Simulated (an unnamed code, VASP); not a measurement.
SiB3W: VASP beside the unnamed code

```
CELL_PARAMETERS angstrom
2.73529 0.00000 0.00000
-1.36764 2.36883 0.00000
0.00000 0.00000 5.54555
ATOMIC_POSITIONS crystal
Si 0.00000 0.00000 0.00000
B 0.45446 0.00000 0.50000
B 0.00000 0.45446 0.50000
B 0.54554 0.54554 0.50000
W 0.00000 0.00000 0.50000
```

Alike in both runs: task relaxation of cell and atoms; functional PBE; k mesh 6 × 6 × 4; occupations gaussian, width 0.1 eV; no spin polarisation.

|  | VASP | unnamed code |
| --- | --- | --- |
| version | VASP 6.6.1 | unnamed code |
| potentials or method | VASP PAW PBE potentials, release 64 (Si, B, W_sv), cutoff 600 eV | scalar-relativistic, plane waves, PAW |
| valence electrons in the cell | 27 | 27 |

```csv
,VASP,unnamed code,unnamed code less VASP
"gap on the k mesh at the Fermi level, each at its own relaxed structure (eV)",none,none,-
relaxed volume (Å³/atom),15.31,15.42,+0.114
relaxed length of the cell vector where the two differ most in proportion (Å),4.299,4.313,+0.0143
```

A gap of «none» marks a metal or a gap that the smearing closes.

The k mesh is coarse, so the values compare programs but aren't converged. Spin-orbit coupling is off throughout. Noted on VASP's run: the volume moved by over 15 %.

Time and hardware:

- unnamed code: 37 s of wall time on 1 thread of an Arm Neoverse V2, started by `dft run input.yaml --threads 1 --pin off --max-ram 2560MiB --backend cpu --events-out ev --progress --plain --runs-dir out`.

Each time is that of a single run on a host shared with other jobs, which can slow it. The unnamed code's time covers its whole relaxation, of 18 steps. The unnamed code was a development build.
